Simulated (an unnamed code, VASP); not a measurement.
BAs: VASP beside the unnamed code

POSCAR

```
BAs
1.0
    3.4506422843      0.0000000000      0.0000000000
   -1.7253211422      2.9883438775      0.0000000000
    0.0000000000      0.0000000000     21.8200000000
B As
1 1
Direct
    0.3333333333      0.6666666667      0.6805963902
    0.6666666667      0.3333333333      0.6805700390
```

The input INCAR.step1:

```
ALGO = Normal
DIPOL = 0.5 0.5 0.681
EDIFF = 1E-5
ENCUT = 460
GGA = PE
GGA_COMPAT = F
IDIPOL = 3
ISMEAR = 0
LASPH = T
LCHARG = F
LDIPOL = T
LREAL = F
LWAVE = T
NBANDS = 11
NELM = 120
NELMDL = -8
PREC = Accurate
SIGMA = 0.04
```

File INCAR.step2:

```
ALGO = Normal
BPARAM = 11.95
CPARAM = 0.0093
DIPOL = 0.5 0.5 0.681
EDIFF = 1E-6
ENCUT = 460
GGA_COMPAT = F
IDIPOL = 3
ISIF = 2
ISMEAR = 0
ISTART = 1
IVDW_NL = 2
LASPH = T
LCHARG = F
LDIPOL = T
LMIXTAU = T
LREAL = F
LUSE_VDW = T
LWAVE = F
METAGGA = R2SCAN
NBANDS = 11
NELM = 120
PREC = Accurate
SIGMA = 0.04
```

The input KPOINTS:

```
k-points
0
Gamma
  12 12 1
```

Input for the unnamed code:

```yaml
crystal:
  lattice:
    - [3.4506422843, 0.0, 0.0]
    - [-1.7253211422, 2.9883438775, 0.0]
    - [0.0, 0.0, 21.82]
  atoms:
    - { symbol: B, position: [0.3333333333, 0.6666666667, 0.6805963902] }
    - { symbol: As, position: [0.6666666667, 0.3333333333, 0.680570039] }
basis:
  ecutwfc: 500
kpoints:
  mp_grid: { grid: [12, 12, 1] }
hamiltonian:
  xc: r2scan
  dispersion: rvv10
  pseudopotentials: { kind: paw, paw: { folder: soft_1 } }
scf:
  occupations: { method: gaussian, width: 0.04 }
  n_extra_bands: 6
  max_iter: 160
output:
  forces: true
  eigenvalues: true
  write_density: true
  write_potential: true
  elf: true
  volumetric_format: npy
efield:
  axis: 3
  dipole_correction: true
```

Alike in both runs: task single point; functional r2SCAN; dispersion rVV10; k mesh 12 × 12 × 1; occupations gaussian, width 0.04 eV; no spin polarisation.

```csv
,VASP,unnamed code
version,VASP 6.6.1,unnamed code
potentials or method,"VASP PAW PBE potentials, release 64 (B, As), cutoff 460 eV","scalar-relativistic, plane waves, PAW"
valence electrons in the cell,8,18
```

|  | VASP | unnamed code | unnamed code less VASP |
| --- | --- | --- | --- |
| gap on the k mesh at the Fermi level (eV) | 1.03 | 1.03 | -0.003 |
| least direct gap on the mesh (eV) | 1.03 | 1.03 | -0.003 |

VASP's potentials were made for PBE, not for r2SCAN. VASP's potentials hold 8 valence electrons a cell and the unnamed code's 18, so a difference there can come from the potentials and not from the codes. The unnamed code's warnings: xc potential rough in thin density.

How long it took:

- unnamed code: 21 s of wall time on 2 threads of an Arm Neoverse V1, started by `dft run input.yaml --threads 2 --pin off --max-ram 5120MiB --backend cpu --events-out ev --progress --plain --runs-dir out`.

Each time is that of a single run on a shared host, so it is rough. A time includes anything else that the run computed. The unnamed code was a development build.
